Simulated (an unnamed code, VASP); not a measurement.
## One calculation of CoGeMo, two programs

```
Co Ge Mo
1.0
     2.29170    0.00000    0.00000
     0.00000    3.97933    0.00000
     0.00000    0.00000    5.60437
Co Ge Mo
1 1 1
Direct
  0.50000 0.50000 0.00000
  0.50000 0.00000 0.50000
  0.00000 0.50000 0.50000
```

Alike in both runs: task single point; functional PBE; k mesh 8 × 4 × 4; occupations gaussian, width 0.1 eV; collinear spin.

```csv
,VASP,unnamed code
version,VASP 6.6.1,unnamed code
potentials or method,"VASP PAW PBE potentials, release 64 (Co, Ge_d, Mo_sv)","scalar-relativistic, plane waves, PAW"
plane-wave cutoff (eV),520,420
valence electrons in the cell,37,45
```

The unnamed code gave:

```
gap on the k mesh at the Fermi level (eV)                     : none
net moment per atom (μB)                                      : 0.74
size of the moment on the site where the two differ most (μB) : 0.11
```

Q: Estimate VASP's values.

A: gap on the k mesh at the Fermi level (eV): none; net moment per atom (μB): 0.74; size of the moment on the site where the two differ most (μB): 0.15.

Site moments also hang on the region over which each program counts them. A gap of «none» marks a metal or a gap that the smearing closes. The functional is the same, so the differences come from potentials, cutoffs and numerics. VASP's potentials hold 37 valence electrons a cell and the unnamed code's 45, so a difference there can come from the potentials and not from the codes.

The k mesh is coarse, so the values compare programs but aren't converged.

Run times:

- unnamed code: 19 s of wall time on 1 thread of an Arm Neoverse V1, started by `dft run input.yaml --threads 1 --pin off --max-ram 2560MiB --backend cpu --events-out ev --progress --plain --runs-dir out`.

Each run was timed once on a host shared with other jobs, which can slow it. A run may also have computed things that aren't shown. The unnamed code was a development build. These times show the scale of the cost.
